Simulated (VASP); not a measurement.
Crystal: AlAs2.

```xyz
6
Lattice="4.4683 -2.5339 0.0000 4.4683 2.5339 0.0000 0.0000 0.0000 4.9350" Properties=species:S:1:pos:R:3 pbc="T T T"
Al    4.4683   -1.4190    3.7013
Al    4.4683    1.4190    1.2338
As    5.9875   -1.1149    1.2338
As    2.9491   -1.1149    1.2338
As    5.9875    1.1149    3.7013
As    2.9491    1.1149    3.7013
```

| Quantity | Value |
| --- | --- |
| Program | VASP 6.6.1 |
| Task | relaxation of cell and atoms |
| Functional | PBE |
| Potentials or basis | VASP PAW PBE potentials, release 64 (Al, As) |
| Cutoff | 500 eV |
| k mesh | 4 × 4 × 4 |
| Occupations | gaussian, width 0.1 eV |
| Spin | no spin polarisation |

At the start: pressure -1.3 GPa; volume 18.63 Å³/atom.

Question: Where does the relaxation end?

Answer: Over 31 steps the energy falls by 209.5 meV/atom and the volume is 21.30 Å³/atom (+14.4 %); space group Cmcm (No. 63, to 0.1 Å) before, I4/mmm (No. 139, to 0.1 Å).

The path:
```
step  energy change (eV)  largest force (eV/Å)  pressure (GPa)  volume (Å³)
   1              0.0000                0.7878           -1.32       111.75
   2             -0.1367                0.6043            0.16       109.27
   3             -0.2020                0.4175            2.36       106.58
   4             -0.2069                0.4134            3.21       105.75
   5             -0.3110                0.4101            1.43       108.56
   6             -0.4098                0.4825           -0.41       112.66
   7             -0.5042                0.0823           -1.47       121.13
   8             -0.5097                0.3813           -1.25       117.70
   9             -0.5162                0.2706           -1.35       118.96
  10             -0.5751                0.1888           -1.39       120.21
  11             -0.6884                0.3328           -1.04       123.95
  12             -0.8702                0.2212           -1.17       124.57
  13             -1.1102                0.4388           -0.27       125.83
  14             -1.1212                0.5069            0.00       126.02
  15             -1.1221                0.5337            0.11       126.08
  16             -1.1433                0.5056            0.06       126.27
  17             -1.1961                0.3907            0.02       126.83
  18             -1.2250                0.1738            0.47       127.87
  19             -1.2304                0.1620            0.23       127.53
  20             -1.2309                0.1289            0.27       127.60
  21             -1.2355                0.0998           -0.13       128.41
  22             -1.2368                0.0976           -0.50       129.19
  23             -1.2396                0.0816           -0.33       128.98
  24             -1.2420                0.1285            0.01       128.61
  25             -1.2453                0.1081            0.01       128.44
  26             -1.2520                0.0595            0.01       127.92
  27             -1.2511                0.1116            0.07       126.90
  28             -1.2540                0.0650            0.03       127.46
  29             -1.2559                0.0264            0.16       127.27
  30             -1.2564                0.0252            0.28       127.12
  31             -1.2570                0.0282           -0.11       127.81
```

Final structure:
```
Al As
1.0
     5.29156   -2.45079    0.00000
     5.29156    2.45079    0.00000
     0.00000    0.00000    4.92789
Al As
2 4
Direct
  0.74954 0.25046 0.75000
  0.25046 0.74954 0.25000
  0.86730 0.36645 0.25000
  0.63355 0.13270 0.25000
  0.36645 0.86730 0.75000
  0.13270 0.63355 0.75000
```

Time and hardware: the PBE cell relaxation behind this (6 atoms in its input) took 17 min (wall time) on one MPI rank of Intel Xeon (Emerald Rapids). Command: `mpirun -np 1 vasp_std > vasp.out`. The host was shared, so the time is rough.
